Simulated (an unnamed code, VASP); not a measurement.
Al4BSbP2 in VASP and in the unnamed code

```xyz
16
Lattice="7.2702 0.0000 0.0000 0.0000 6.9474 0.0000 0.0000 0.0000 6.6102" Properties=species:S:1:pos:R:3 pbc="T T T"
Al    5.8149    4.5286    5.6759
Al    0.0000    0.9013    6.1157
Al    0.0000    5.5586    2.1450
Al    1.4554    4.5286    5.6759
Al    5.0905    2.4188    2.3708
Al    3.6351    6.0461    2.8106
Al    3.6351    1.3888    5.4501
Al    2.1798    2.4188    2.3708
B     0.0000    5.7958    0.0468
B     3.6351    1.1516    3.3519
Sb    0.0000    1.0180    3.3969
Sb    3.6351    5.9294    0.0918
P     5.4488    4.5794    3.3118
P     1.8214    4.5794    3.3118
P     5.4565    2.3680    6.6169
P     1.8137    2.3680    6.6169
```

Alike in both runs: functional PBE; k mesh 4 × 6 × 6; occupations gaussian, width 0.1 eV; no spin polarisation.

The unnamed code relaxed the structure, and its values are those at the end. VASP's run is a single point on that final structure, the one shown.

|  | VASP | unnamed code |
| --- | --- | --- |
| version | VASP 6.6.1 | unnamed code |
| potentials or method | VASP PAW PBE potentials, release 64 (Al, B, Sb, P) | scalar-relativistic, plane waves, PAW |
| plane-wave cutoff (eV) | 520 | 420 |
| valence electrons in the cell | 60 | 80 |

```tsv
	VASP	unnamed code	unnamed code less VASP
gap on the k mesh at the Fermi level (eV)	none	none	-
pressure (GPa)	0.0	0.0	+0.03
rms of the force components (eV/Å)	0.008	0.004	-0.0044
```

A gap of «none» marks a metal or a gap that the smearing closes. With one functional, cell and mesh, what is left measures potentials, basis and numerics. VASP's potentials hold 60 valence electrons a cell and the unnamed code's 80, so a difference there can come from the potentials and not from the codes.

Neither program's run includes spin-orbit coupling.

How long it took:

- unnamed code: 277 s of wall time on 1 thread of an Intel Xeon 6975P-C (Granite Rapids), started by `dft run input.yaml --threads 1 --pin off --max-ram 2560MiB --backend cpu --events-out ev --progress --plain --runs-dir out`.

Each run was timed once on a host shared with other jobs, which can slow it. The unnamed code's time covers its whole relaxation, of 5 steps. The unnamed code was a development build. These times show the scale of the cost.
